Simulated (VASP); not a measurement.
**Al15CN16 (a cell with a defect): single point with PBE**

Al15CN16 (a cell with a defect):

```
Al C N
1.0
     6.25951    0.00000    0.00000
    -3.12976    5.42090    0.00000
     0.00000    0.00000   10.03481
Al C N
15 1 16
Direct
  0.34435 0.15684 0.24925
  0.31767 0.18218 0.73753
  0.16281 0.33802 0.00401
  0.32745 0.66276 0.26400
  0.16637 0.82481 0.49922
  0.32305 0.67806 0.74643
  0.16122 0.83800 0.99644
  0.83889 0.17396 0.26381
  0.67595 0.33432 0.49909
  0.82163 0.17694 0.74663
  0.66262 0.33937 0.99654
  0.83288 0.66811 0.24831
  0.66298 0.83663 0.50034
  0.82377 0.67655 0.74885
  0.66015 0.84030 0.00328
  0.16486 0.33271 0.51768
  0.41794 0.08265 0.41109
  0.17313 0.32906 0.19424
  0.32549 0.17517 0.93394
  0.14879 0.35055 0.67845
  0.29763 0.60511 0.45932
  0.16178 0.82281 0.18329
  0.32709 0.67152 0.93746
  0.15722 0.84444 0.68887
  0.89499 0.20358 0.45933
  0.67831 0.33904 0.18335
  0.82930 0.17343 0.93753
  0.65547 0.34302 0.68870
  0.83133 0.66903 0.43837
  0.66510 0.83671 0.19589
  0.82482 0.67539 0.93816
  0.65847 0.84178 0.69026
```

```yaml
Program: VASP 6.6.1
Task: single point
Functional: PBE
Potentials_or_basis: VASP PAW PBE potentials, release 64 (Al, C, N)
Cutoff: 520 eV
k_mesh: 1 × 1 × 1, shifted
Occupations: gaussian, width 0.01 eV
Spin: no spin polarisation
```

The largest force is 0.478 eV/Å.

Forces on the atoms (eV/Å):
```
Al   0.082 -0.056 -0.075
Al   0.124 -0.059  0.027
Al  -0.108  0.067  0.026
Al   0.125 -0.021  0.060
Al  -0.044 -0.031  0.001
Al   0.118 -0.058 -0.015
Al  -0.116  0.048 -0.019
Al   0.087 -0.095  0.069
Al  -0.015  0.040  0.021
Al   0.107 -0.066 -0.022
Al  -0.088  0.061 -0.029
Al   0.090 -0.052  0.004
Al  -0.163  0.114 -0.119
Al   0.093 -0.068 -0.013
Al  -0.104  0.068  0.043
C   -0.321  0.273 -0.226
N    0.386 -0.229  0.132
N   -0.110  0.025 -0.069
N    0.169 -0.102 -0.006
N   -0.040  0.030 -0.061
N    0.008 -0.119  0.079
N   -0.092  0.112  0.123
N    0.145 -0.114 -0.039
N   -0.154  0.083  0.020
N    0.127 -0.015  0.076
N   -0.148  0.045  0.122
N    0.140 -0.065 -0.033
N   -0.142  0.089  0.038
N    0.011  0.018  0.089
N   -0.169  0.069 -0.158
N    0.170 -0.080 -0.028
N   -0.169  0.088 -0.019
```

Levels at points of the mesh, in eV from the Fermi level:
| k point | band 61 | band 62 | band 63 | band 64 | band 65 | band 66 | band 67 | band 68 | band 69 | band 70 |
| --- | --- | --- | --- | --- | --- | --- | --- | --- | --- | --- |
| (0.25, 0.25, 0.25) | -3.53 | -3.37 | -3.14 | -2.65 | -0.06 | 2.34 | 2.55 | 2.72 | 2.94 | 3.00 |

Wall time 8 min on 1 thread of Intel(R) Xeon(R) Processor (Emerald Rapids), with other jobs on the host, peak memory 0.48 GiB.

Caveat: the k points lie up to 0.58 Å⁻¹ apart; the cell carries a net charge on a neutralising background, which shifts energy and pressure; the cell is charged against a uniform background, so pressure and absolute levels hang on convention.
